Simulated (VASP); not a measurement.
Set up this calculation in VASP 6.6.1, as the native input.

| Quantity | Value |
| --- | --- |
| Task | single point |
| Functional | PBE |
| Potentials or basis | VASP PAW PBE potentials, release 64 (Ti_sv, B) |
| Cutoff | 500 eV |
| k mesh | 15 × 15 × 14 |
| Occupations | gaussian, width 0.1 eV |
| Spin | no spin polarisation |
| Dipole correction | no |
| Further INCAR settings | ALGO = Normal; EDIFF = 1e-06; NBANDS = 16 |

The structure of TiB2 lies in POSCAR:

```
TiB2
1.0
    3.0316995362      0.0000000000      0.0000000000
   -1.5158497681      2.6255288150      0.0000000000
    0.0000000000      0.0000000000      3.2241685497
Ti B
1 2
Direct
    0.0000000000      0.0000000000      0.0000000000
    0.3333333333      0.6666666667      0.5000000000
    0.6666666667      0.3333333333      0.5000000000
```

These files were run (other wordings do the same):

INCAR

```
SYSTEM = TiB2
  ALGO = Normal
  EDIFF = 1E-6
  ENCUT = 500
  GGA = PE
  GGA_COMPAT = .FALSE.
  ISIF = 2
  ISMEAR = 0
  LASPH = .TRUE.
  LCHARG = .FALSE.
  LREAL = .FALSE.
  LWAVE = .FALSE.
  NBANDS = 16
  NELM = 120
  PREC = Accurate
  SIGMA = 0.1
```

KPOINTS

```
k-points
0
G
  15 15 14
  0 0 0
```

Potentials or basis: VASP PAW PBE potentials, release 64 (Ti_sv, B).

Run with:

```console
$ cat potpaw_PBE.64/Ti_sv/POTCAR potpaw_PBE.64/B/POTCAR > POTCAR
$ mpirun -np 1 vasp_std > vasp.out
```

Results of the run:

```yaml
Pressure: 0.3 GPa
Band_gap_on_the_k_mesh: zero (bands 9 and 10 overlap by 0.60 eV)
```

Wall time 58 s on 1 thread of Intel Xeon 8481C, with other jobs on the host, peak memory 0.2 GiB.
